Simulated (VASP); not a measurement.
A run of VASP 6.6.1:

File INCAR:

```
PREC = Accurate ; ENCUT = 600
EDIFF = 1E-6 ; ISMEAR = 0
SIGMA = 0.1 ; LREAL = False
LASPH = True ; NELM = 200
ALGO = Normal ; ISIF = 2
LWAVE = False ; LCHARG = True
ISPIN = 2 ; MAGMOM = 4 4 4 4 0 0
LORBIT = 11 ; LMAXMIX = 4
GGA = PE ; LELF = True
LVHAR = True ; NBANDS = 50
GGA_COMPAT = False
```

The input KPOINTS:

```
regular mesh
0
Gamma
  6 6 2
```

The input POSCAR:

```
Mn2Cu
1.0
    3.4175112600      0.0000000000      0.0000000000
   -1.7087556300      2.9596515700      0.0000000000
    0.0000000000      0.0000000000      7.6335587700
Mn Cu
4 2
Direct
    0.3333333300      0.6666666700      0.7500000000
    0.3333333300      0.6666666700      0.0833333300
    0.6666666700      0.3333333300      0.9166666700
    0.6666666700      0.3333333300      0.2500000000
    0.3333333300      0.6666666700      0.4166666700
    0.6666666700      0.3333333300      0.5833333300
```

Potentials or basis: VASP PAW PBE potentials, release 64 (Mn_pv, Cu).

Command:

```bash
$ cat potpaw_PBE.64/Mn_pv/POTCAR potpaw_PBE.64/Cu/POTCAR > POTCAR
$ mpirun -np 1 vasp_std > vasp.out
```

Hardware: 1 thread of Oxide Virtual Turin-like Processor (shared host).

Q: How long does it take, and how much memory?

A: Run time: 4.7 min on 1 thread of Oxide Virtual Turin-like Processor, on a shared host, peak memory 0.26 GiB. Counts: scf iterations 25, k points 14.
